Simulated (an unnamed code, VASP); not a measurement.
ZrB2: VASP beside the unnamed code

```
Zr B
1.0
     6.40102    0.00000    0.00000
     0.00000    6.40102    0.00000
     0.00000    0.00000    2.61118
Zr B
2 4
Direct
  0.50000 0.50000 0.00000
  0.00000 0.00000 0.50000
  0.25000 0.75000 0.75000
  0.75000 0.25000 0.75000
  0.75000 0.75000 0.25000
  0.25000 0.25000 0.25000
```

Alike in both runs: functional PBE; k mesh 4 × 4 × 8; occupations gaussian, width 0.1 eV; no spin polarisation.

The unnamed code relaxed the structure, and its values are those at the end. VASP's run is a single point on that final structure, the one shown.

|  | VASP | unnamed code |
| --- | --- | --- |
| version | VASP 6.6.1 | unnamed code |
| potentials or method | VASP PAW PBE potentials, release 64 (Zr_sv, B) | scalar-relativistic, plane waves, PAW |
| plane-wave cutoff (eV) | 520 | 420 |
| valence electrons in the cell | 36 | 36 |

The unnamed code gave:

```
gap on the k mesh at the Fermi level (eV) : none
pressure (GPa)                            : -0.2
```

What did VASP give for the same quantities?

gap on the k mesh at the Fermi level (eV): none; pressure (GPa): -0.1.

A gap of «none» marks a metal or a gap that the smearing closes.

Time and hardware:

|  | VASP | unnamed code |
| --- | --- | --- |
| wall time | not given | 7.5 s |
| run on | 1 core | 1 thread |
| processor | Intel Xeon Platinum 8259CL (Skylake/Cascade Lake) | AMD EPYC 9R45 (Zen 5) |
| launch command | `mpirun -np 1 vasp_std > vasp.out` | `dft run input.yaml --threads 1 --pin off --max-ram 2560MiB --backend cpu --events-out ev --progress --plain --runs-dir out` |

Each time is that of a single run on a host shared with other jobs, which can slow it. The unnamed code's time covers its whole relaxation, of 5 steps. The unnamed code was a development build. These times show the scale of the cost.
